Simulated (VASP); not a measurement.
# CsBr (Fm-3m) in VASP: G0W0 quasiparticle levels with r2SCAN

Aim: the G0W0 quasiparticle levels of CsBr with r2SCAN.

All numbers are computed with VASP 6.6.1; they aren't measurements. Logs are shortened: lines on timing, memory, paths and dates and some standing lists are left out, and cuts for length are marked.

### Step 1. The cell of the first run

The structure is cubic, space group Fm-3m (No. 225). The conventional cell has a = 7.314 Å, b = 7.314 Å, c = 7.314 Å, α = 90.00°, β = 90.00°, γ = 90.00°. Within 4.8 Å of Cs (site symmetry m-3m) lie 6 Br at 3.66 Å. Within 4.8 Å of Br (site symmetry m-3m) lie 6 Cs at 3.66 Å.

### Step 2. G0W0 quasiparticle levels, r2SCAN

POSCAR

```
CsBr
1.0
    0.0000000000      3.6569615781      3.6569615781
    3.6569615781      0.0000000000      3.6569615781
    3.6569615781      3.6569615781      0.0000000000
Cs Br
1 1
Direct
    0.0000000000      0.0000000000      0.0000000000
    0.5000000000      0.5000000000      0.5000000000
```

INCAR.step1

```
PREC     = Accurate       # precision mode
ENCUT    = 500            # plane-wave cutoff, eV
EDIFF    = 1E-8           # SCF threshold, eV
ISMEAR   = 0              # smearing method
SIGMA    = 0.01           # smearing width, eV
LREAL    = False          # projectors in reciprocal space
LASPH    = True           # aspherical terms in the spheres
NELM     = 100            # most SCF steps
ALGO     = Normal         # electronic algorithm
LWAVE    = True           # write WAVECAR
LCHARG   = False          # write CHGCAR
METAGGA  = R2SCAN         # meta-GGA
LMIXTAU  = True
```

INCAR.step2

```
PREC     = Accurate       # precision mode
ENCUT    = 500            # plane-wave cutoff, eV
EDIFF    = 1E-8           # SCF threshold, eV
ISMEAR   = 0              # smearing method
SIGMA    = 0.01           # smearing width, eV
LREAL    = False          # projectors in reciprocal space
LASPH    = True           # aspherical terms in the spheres
NELM     = 1              # most SCF steps
ALGO     = Exact          # electronic algorithm
LWAVE    = True           # write WAVECAR
LCHARG   = False          # write CHGCAR
METAGGA  = R2SCAN         # meta-GGA
LMIXTAU  = True         
NBANDS   = 166            # bands
LOPTICS  = True           # frequency-dependent dielectric function
ISTART   = 1
```

INCAR.step3

```
PREC     = Accurate       # precision mode
ENCUT    = 500            # plane-wave cutoff, eV
EDIFF    = 1E-8           # SCF threshold, eV
ISMEAR   = 0              # smearing method
SIGMA    = 0.01           # smearing width, eV
LREAL    = False          # projectors in reciprocal space
LASPH    = True           # aspherical terms in the spheres
ALGO     = EVGW0          # electronic algorithm
LWAVE    = False          # write WAVECAR
LCHARG   = False          # write CHGCAR
METAGGA  = R2SCAN         # meta-GGA
LMIXTAU  = True         
NELMGW   = 1            
NBANDS   = 166            # bands
ENCUTGW  = 80.0           # cutoff of the response function
NOMEGA   = 48             # frequency points
PRECFOCK = Fast         
ISTART   = 1            
NBANDSGW = 16
```

KPOINTS

```
Automatic mesh
0
Gamma
  6 6 6
```

Potentials or basis: VASP PAW PBE potentials, release 64 (Cs_sv_GW, Br_GW).

Command:

```bash
$ cat potpaw_PBE.64/Cs_sv_GW/POTCAR potpaw_PBE.64/Br_GW/POTCAR > POTCAR
$ cp INCAR.step1 INCAR
$ mpirun -np 1 vasp_std > vasp.out
$ cp INCAR.step2 INCAR
$ mpirun -np 1 vasp_std > vasp.out
$ cp INCAR.step3 INCAR
$ mpirun -np 1 vasp_std > vasp.out
```

OUTCAR:

```text
PREC = Accurate
   ENCUT = 500
   EDIFF = 1E-8
   ISMEAR = 0
   LREAL = False
   LASPH = True
   METAGGA = R2SCAN
   NELMGW = 1
   ENCUTGW = 80.0
   PRECFOCK = Fast
   ISTART = 1

 ion  position               nearest neighbor table
   1  0.000  0.000  0.000-
   2  0.500  0.500  0.500-

  LATTYP: Found a face centered cubic cell.
 ALAT       =     7.3139231562

  Lattice vectors:

 A1 = (   0.0000000000,   3.6569615781,   3.6569615781)
 A2 = (   3.6569615781,   0.0000000000,   3.6569615781)
 A3 = (   3.6569615781,   3.6569615781,   0.0000000000)

Analysis of symmetry for initial positions (statically):
=====================================================================
 Subroutine PRICEL returns:
 Original cell was already a primitive cell.

 Routine SETGRP: Setting up the symmetry group for a
 face centered cubic supercell.

 Subroutine GETGRP returns: Found 48 space group operations
 (whereof 48 operations were pure point group operations)
 out of a pool of 48 trial point group operations.

The static configuration has the point symmetry O_h .

Analysis of symmetry for dynamics (positions and initial velocities):
=====================================================================
 Subroutine PRICEL returns:
 Original cell was already a primitive cell.

 Routine SETGRP: Setting up the symmetry group for a
 face centered cubic supercell.

 Subroutine GETGRP returns: Found 48 space group operations
 (whereof 48 operations were pure point group operations)
 out of a pool of 48 trial point group operations.

The dynamic configuration has the point symmetry O_h .

 Subroutine INISYM returns: Found 48 space group operations
 (whereof 48 operations are pure point group operations),
 and found     1 'primitive' translations

----------------------------------------------------------------------------------------

                                     Primitive cell

  volume of cell :      97.8118

  direct lattice vectors                    reciprocal lattice vectors
     0.000000000  3.656961578  3.656961578    -0.136725527  0.136725527  0.136725527
     3.656961578  0.000000000  3.656961578     0.136725527 -0.136725527  0.136725527
[... 56 lines left out ...]
 -0.333333  0.333333  0.166667     24.000000
 -0.333333  0.500000  0.166667     12.000000
   k-points           NKPTS =     16   k-points in BZ     NKDIM =    216   number of bands    NBANDS=    166
   number of dos      NEDOS =    301   number of ions     NIONS =      2
   total plane-waves  NPLWV =  64000
   dimension x,y,z NGX =    40 NGY =   40 NGZ =   40
   dimension x,y,z NGXF=    80 NGYF=   80 NGZF=   80
   ions per type =               1   1
   NGX,Y,Z   is equivalent  to a cutoff of  12.86, 12.86, 12.86 a.u.
   NGXF,Y,Z  is equivalent  to a cutoff of  25.72, 25.72, 25.72 a.u.
 SYSTEM =  unknown system
   PREC   = accura    normal or accurate (medium, high low for compatibility)
   ISTART =      1    job   : 0-new  1-cont  2-samecut
   ICHARG =      0    charge: 1-file 2-atom 10-const
   ISPIN  =      1    spin polarized calculation?
   LNONCOLLINEAR =      F non collinear calculations
   LSORBIT =      F    spin-orbit coupling
   LASPH  =      T    aspherical Exc in radial PAW
   ENCUT  =  500.0 eV  36.75 Ry    6.06 a.u.   9.43  9.43  9.43*2*pi/ulx,y,z
   NELM   =     60;   NELMIN=  2; NELMDL=  0     # of ELM steps
   EDIFF  = 0.1E-07   stopping-criterion for ELM
   LREAL  =      F    real-space projection
   EDIFFG = 0.1E-06   stopping-criterion for IOM
   NSW    =      0    number of steps for IOM
   IBRION =     -1    ionic relax: 0-MD 1-quasi-New 2-CG
   NFREE  =      0    steps in history (QN), initial steepest desc. (CG)
   ISIF   =      0    stress and relaxation
   ISYM   =      3    0-nonsym 1-usesym 2-fastsym
   POTIM  = 0.5000    time-step for ionic-motion
   TEBEG  =    0.0;   TEEND  =   0.0 temperature during run
   PSTRESS=    0.0 pullay stress
   NELECT =      16.0000    total number of electrons
   NUPDOWN=      -1.0000    fix difference up-down
   EMIN   =  10.00;   EMAX   =-10.00  energy-range for DOS
   EFERMI =   0.00;   METHOD = LEGACY
   ISMEAR =     0;   SIGMA  =   0.01  broadening in eV -4-tet -1-fermi 0-gaus
   EFERMI_NEDOS =   21; number of points for ismear=-14 and -15
   IALGO  =     38    algorithm
   IMIX   =      4    mixing-type and parameters
     AMIX     =   0.40;   BMIX     =  1.00
     AMIX_MAG =   1.60;   BMIX_MAG =  1.00
  volume/ion in A,a.u.               =      48.91       330.03
  Fermi-wavevector in a.u.,A,eV,Ry     =   0.895333  1.691933 10.906710  0.801621
  Thomas-Fermi vector in A             =   2.017651
   LORBIT       =      0    0 simple, 1 ext, 2 COOP (PROOUT), +10 PAW based schemes
   METAGGA = R2SCAN    functional components
   LHFCALC =     T    Hartree Fock is set to
   PRECFOCK=fast      Normal, Fast or Accurate (Low or Medium for compatibility)
   ENCUT4O =  -1.0   cutoff for four orbital integrals eV
   NKREDX  =     1    reduce k-point grid by
   NKREDY  =     1    reduce k-point grid by
   NKREDZ  =     1    reduce k-point grid by
   AEXX    =    1.0000 exact exchange contribution
   HFSCREEN=    0.0000 screening length (either q_TF or 0.3 A-1)
   HFSCREENC=   0.0000 screening length for correlation (either q_TF or 0.3 A-1)
   ENCUTFOCK=  -1.0 apply spherical cutoff to Coloumb kernel
   IVDW    =     0    specifies the selected vdW correction
   LEPSILON=     F    determine dielectric tensor
   LRPA    =     F    only Hartree local field effects (RPA)
   LRPAFORCE           =     F    calculate RPA forces
   ENCUTGW             =  80.0    cutoff for response function in eV
   ENCUTGWSOFT         =  64.0    soft cutoff for Coulomb kernel in GW response function in eV
   ENCUTLF             =  -1.0    cutoff for local field effects
   NELMGW              =     1    number of iterations in solving QP/BSE equation
   NELMHF              =     1    number of iterations in the inner HF iteration
   NKREDLFX            =     1    NKREDLFY  =   1   NKREDLFZ  =   1
 non-spin polarized calculation
 Gauss-broadening in eV      SIGMA  =   0.01
  energy-cutoff  :      500.00
  volume of cell :       97.81
 maximum number of plane-waves:      2505
 NGX is ok and might be reduce to    40
  NGX = 24; NGY = 24; NGZ = 24
   NGX = 19   NGY = 19   NGZ = 19
 maximum number of plane-waves:       169
 NGX is ok and might be reduce to    18

 QP shifts <psi_nk| G(iteration)W_0 |psi_nk>: iteration 1
 for sc-GW calculations column KS-energies equals QP-energies in previous step
 and V_xc(KS)=  KS-energies - (<T + V_ion + V_H > + <T+V_H+V_ion>^1  + <V_x>^1)

 k-point   1 :       0.0000    0.0000    0.0000
  band No.  KS-energies  QP-energies   sigma(KS)   V_xc(KS)     V^pw_x(r,r')   Z            occupation Imag(sigma)

      1     -21.1875     -21.7210     -15.7826     -15.0025     -22.7252       0.6839       2.0000       1.0040
      2     -13.7858     -14.2957     -15.6711     -14.9187     -22.1484       0.6777       2.0000       1.0847
      3      -7.5802      -9.3753     -15.4748     -13.3046     -17.4561       0.8272       2.0000       0.0788
      4      -7.5802      -9.3753     -15.4748     -13.3046     -17.4561       0.8272       2.0000       0.0788
      5      -7.5802      -9.3753     -15.4748     -13.3046     -17.4561       0.8272       2.0000       0.0788
      6      -1.3327      -2.7219     -14.5481     -12.8333     -16.3047       0.8101       2.0000       0.0681
[... 295 lines left out ...]
      2     -13.7922     -14.2997     -15.6658     -14.9165     -22.1464       0.6773       2.0000       1.0792
      3      -7.8278      -9.6544     -15.1531     -12.9198     -17.1949       0.8179       2.0000       0.0949
      4      -7.7403      -9.5511     -15.2712     -13.0605     -17.2920       0.8191       2.0000       0.0889
      5      -7.6162      -9.4101     -15.4170     -13.2434     -17.3935       0.8253       2.0000       0.0776
      6      -1.6314      -3.0828     -14.2021     -12.4002     -15.9713       0.8055       2.0000       0.0708
[... 8 lines left out ...]
     15       9.5762      10.5958      -6.0601      -7.2853      -2.9269       0.8322       0.0000      -0.1073
     16      10.4766      11.2072      -5.6054      -6.4926      -2.3157       0.8234       0.0000      -0.1399
```

OUTCAR.step1:

```text
PREC = Accurate
   ENCUT = 500
   EDIFF = 1E-8
   ISMEAR = 0
   LREAL = False
[... 451 lines left out ...]
      0.00000      0.00000      0.00000         0.000000      0.000000     -0.000000
      3.65696      3.65696      3.65696        -0.000000     -0.000000      0.000000
 -----------------------------------------------------------------------------------
    total drift:                                0.000000     -0.000000      0.000000

  FREE ENERGIE OF THE ION-ELECTRON SYSTEM (eV)
  ---------------------------------------------------
  free  energy   TOTEN  =       -44.0021198956 eV

  energy  without entropy=      -44.0021198956  energy(sigma->0) =      -44.00211990
```

OUTCAR.step2:

```text
PREC = Accurate
   ENCUT = 500
   EDIFF = 1E-8
   ISMEAR = 0
   LREAL = False
[... 913 lines left out ...]
     0.00000     2.65229     2.65229     2.65229     0.00000     0.00000    -0.00000
     1.19905     2.68115     2.68115     2.68115     0.00000     0.00000    -0.00000
     2.39811     2.77882     2.77882     2.77882     0.00000     0.00000    -0.00000
     3.59716     2.99068     2.99068     2.99068     0.00000     0.00000    -0.00000
     4.79622     3.56973     3.56973     3.56973     0.00000     0.00000    -0.00000
     5.99527     4.11294     4.11294     4.11294     0.00000     0.00000    -0.00000
[... 92 lines left out ...]
   117.50732     0.98163     0.98163     0.98163    -0.00000    -0.00000     0.00000
   118.70637     0.98201     0.98201     0.98201    -0.00000    -0.00000     0.00000
```

It took 32 min on 1 thread of Intel Xeon 6975P-C (Granite Rapids), shared host; peak memory 2.2 GiB.

Results:

```
Band gap on the k mesh, mean-field level : 4.90 eV, direct
Quasiparticle gap                        : 6.80 eV
Least direct quasiparticle gap           : 6.80 eV
```

Caveat: bands, screening cutoff and mesh are small and nothing is extrapolated, so the quasiparticle values aren't converged; spin-orbit coupling is left out, which moves the levels of the heavy elements.
